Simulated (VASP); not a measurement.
Write the native input for VASP 6.6.1 that does the following.

```
Task                   : single point
Functional             : PBE
Potentials or basis    : VASP PAW PBE potentials, release 64 (P)
Cutoff                 : 520 eV
k mesh                 : 4 × 4 × 4
Occupations            : gaussian, width 0.1 eV
Spin                   : no spin polarisation
Dipole correction      : no
Further INCAR settings : ALGO = Normal; EDIFF = 1e-07; NBANDS = 24
```

The structure of P lies in POSCAR:

```
P
1.0
    4.7091827872      0.0302786140      0.2373737464
   -0.2842524035      5.2612085152     -0.6123479608
   -2.0269226585     -2.6959054236      6.0729979847
P
6
Direct
    0.8330317554      0.0905638839      0.3675192661
    0.8088575021      0.5590035574      0.8952623722
    0.4825737193      0.7739766246      0.0549903679
    0.5158712078      0.2292250878      0.5608046097
    0.1963076572      0.5026867022      0.1427890547
    0.1633581584      0.8445441442      0.4786343295
```

These files were run (other wordings do the same):

INCAR

```
PREC     = Accurate       # precision mode
ENCUT    = 520            # plane-wave cutoff, eV
EDIFF    = 1E-7           # SCF threshold, eV
ISMEAR   = 0              # smearing method
SIGMA    = 0.1            # smearing width, eV
LREAL    = False          # projectors in reciprocal space
LASPH    = True           # aspherical terms in the spheres
NELM     = 80             # most SCF steps
ALGO     = Normal         # electronic algorithm
ISIF     = 2              # what is computed and relaxed
LWAVE    = False          # write WAVECAR
LCHARG   = False          # write CHGCAR
GGA      = PE             # functional
NBANDS   = 24             # bands
```

KPOINTS

```
regular mesh
0
Gamma
  4 4 4
```

Potentials or basis: VASP PAW PBE potentials, release 64 (P).

The run is started by

```sh
$ cat potpaw_PBE.64/P/POTCAR > POTCAR
$ mpirun -np 1 vasp_std > vasp.out
```

Results of the run:

```yaml
Pressure: -0.2 GPa
Largest_force: 0.068 eV/Å
Band_gap_on_the_k_mesh: 0.73 eV (least direct gap 1.15 eV)
```

It took 4.4 min on 1 thread of AMD EPYC 9755 128-Core Processor, on a shared host, peak memory 0.25 GiB.
